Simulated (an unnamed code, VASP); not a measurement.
# Si4O7 in VASP and in the unnamed code

INCAR

```
SYSTEM = Si4O7
ALGO = Normal ; EDIFF = 1E-7
ENCUT = 520 ; GGA = PE
ISIF = 2 ; ISMEAR = 0
LASPH = .True. ; LCHARG = .True.
LELF = .True. ; LREAL = .False.
LVHAR = .True. ; LWAVE = .False.
NBANDS = 40 ; NELM = 80
PREC = Accurate ; SIGMA = 0.05
```

KPOINTS

```
k-points
0
Gamma
  4 4 4
  0 0 0
```

POSCAR

```
Si4O7
1.0
    5.0799801732      0.0000000000      0.0000000000
    0.0000000000      5.0799801732      0.0000000000
    0.0000000000      0.0000000000      7.0914769300
Si O
4 7
Direct
    0.2944292339      0.2944292339      0.0000000000
    0.2055707661      0.7944292339      0.2500000000
    0.7055707661      0.7055707661      0.5000000000
    0.7944292339      0.2055707661      0.7500000000
    0.4053663613      0.7409644515      0.4248320116
    0.7590355485      0.9053663613      0.6748320116
    0.5946336387      0.2590355485      0.9248320116
    0.7409644515      0.4053663613      0.5751679884
    0.8082228236      0.8941674120      0.3686848290
    0.2590355485      0.5946336387      0.0751679884
    0.0946336387      0.2409644515      0.8251679884
```

Input for the unnamed code:

```yaml
crystal:
  lattice:
    - [5.0799801732, 0.0, 0.0]
    - [0.0, 5.0799801732, 0.0]
    - [0.0, 0.0, 7.09147693]
  atoms:
    - { symbol: Si, position: [0.2944292339, 0.2944292339, 0.0] }
    - { symbol: Si, position: [0.2055707661, 0.7944292339, 0.25] }
    - { symbol: Si, position: [0.7055707661, 0.7055707661, 0.5] }
    - { symbol: Si, position: [0.7944292339, 0.2055707661, 0.75] }
    - { symbol: O, position: [0.4053663613, 0.7409644515, 0.4248320116] }
    - { symbol: O, position: [0.7590355485, 0.9053663613, 0.6748320116] }
    - { symbol: O, position: [0.5946336387, 0.2590355485, 0.9248320116] }
    - { symbol: O, position: [0.7409644515, 0.4053663613, 0.5751679884] }
    - { symbol: O, position: [0.8082228236, 0.894167412, 0.368684829] }
    - { symbol: O, position: [0.2590355485, 0.5946336387, 0.0751679884] }
    - { symbol: O, position: [0.0946336387, 0.2409644515, 0.8251679884] }
basis:
  ecutwfc: 420
kpoints:
  mp_grid: { grid: [4, 4, 4] }
hamiltonian:
  xc: pbe
  pseudopotentials: { kind: paw, paw: { folder: soft_1 } }
scf:
  occupations: { method: gaussian, width: 0.05 }
output:
  forces: true
  stress: true
  eigenvalues: true
  write_density: true
  write_potential: true
  elf: true
  volumetric_format: npy
```

Change from the starting cell: O vacancy; atom 9 moved 0.000 of the way to it and +0.900 Å across, host rigid.

Alike in both runs: task single point; functional PBE; k mesh 4 × 4 × 4; occupations gaussian, width 0.05 eV; no spin polarisation.

|  | VASP | unnamed code |
| --- | --- | --- |
| version | VASP 6.6.1 | unnamed code |
| potentials or method | VASP PAW PBE potentials, release 64 (Si, O) | scalar-relativistic, plane waves, PAW |
| plane-wave cutoff (eV) | 520 | 420 |
| valence electrons in the cell | 58 | 58 |

The unnamed code gave:

```
gap on the k mesh at the Fermi level (eV)                     : 1.88
least direct gap on the mesh (eV)                             : 1.88
pressure (GPa)                                                : 4.0
traceless stress, the component that is largest in VASP (GPa) : 4.91
rms of the force components (eV/Å)                            : 3.223
```

Task: Which values does VASP return?

Result: gap on the k mesh at the Fermi level (eV): 1.87; least direct gap on the mesh (eV): 1.87; pressure (GPa): 4.0; traceless stress, the component that is largest in VASP (GPa): 4.94; rms of the force components (eV/Å): 3.244.

Atom by atom the forces differ by 0.031 eV/Å (rms over components). The functional is the same, so the differences come from potentials, cutoffs and numerics.

How long it took:

- unnamed code: 6 s of wall time on 4 threads of an Intel Xeon Platinum 8488C (Sapphire Rapids), started by `dft run input.yaml --threads 4 --pin off --max-ram 8192MiB --backend cpu --events-out ev --progress --plain --runs-dir out`.

Each time is that of a single run on a shared host, so it is rough. A run may also have computed things that aren't shown. The unnamed code was a development build. These times show the scale of the cost.
